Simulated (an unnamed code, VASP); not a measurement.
Two plane-wave programs on Sr

```
Sr
1.0
    -2.11562    2.11562    3.06596
     2.11562   -2.11562    3.06596
     2.11562    2.11562   -3.06596
Sr
1
Direct
  0.50000 0.50000 0.00000
```

Alike in both runs: task relaxation of cell and atoms; functional PBE; k mesh 18 × 18 × 18; occupations gaussian, width 0.1 eV; no spin polarisation.

```csv
,VASP,unnamed code
version,VASP 6.6.1,unnamed code
potentials or method,"VASP PAW PBE potentials, release 64 (Sr_sv)","scalar-relativistic, plane waves, PAW"
plane-wave cutoff (eV),600,420
valence electrons in the cell,10,10
```

The unnamed code gave:

| Item | Value |
| --- | --- |
| gap on the k mesh at the Fermi level, each at its own relaxed structure (eV) | none |
| relaxed volume (Å³/atom) | 54.66 |
| relaxed length of the cell vector where the two differ most in proportion (Å) | 4.263 |

Task: What did VASP give for the same quantities?

Result: gap on the k mesh at the Fermi level, each at its own relaxed structure (eV): none; relaxed volume (Å³/atom): 54.82; relaxed length of the cell vector where the two differ most in proportion (Å): 4.264.

A gap of «none» marks a metal or a gap that the smearing closes.

How long it took:

- unnamed code: 130 s of wall time on 1 thread of an Intel Xeon at 2.5 GHz (Skylake/Cascade Lake), started by `dft run input.yaml --threads 1 --pin off --max-ram 2560MiB --backend cpu --events-out ev --progress --plain --runs-dir out`.

Each run was timed once on a host shared with other jobs, which can slow it. The unnamed code's time covers its whole relaxation, of 4 steps. The unnamed code was a development build.
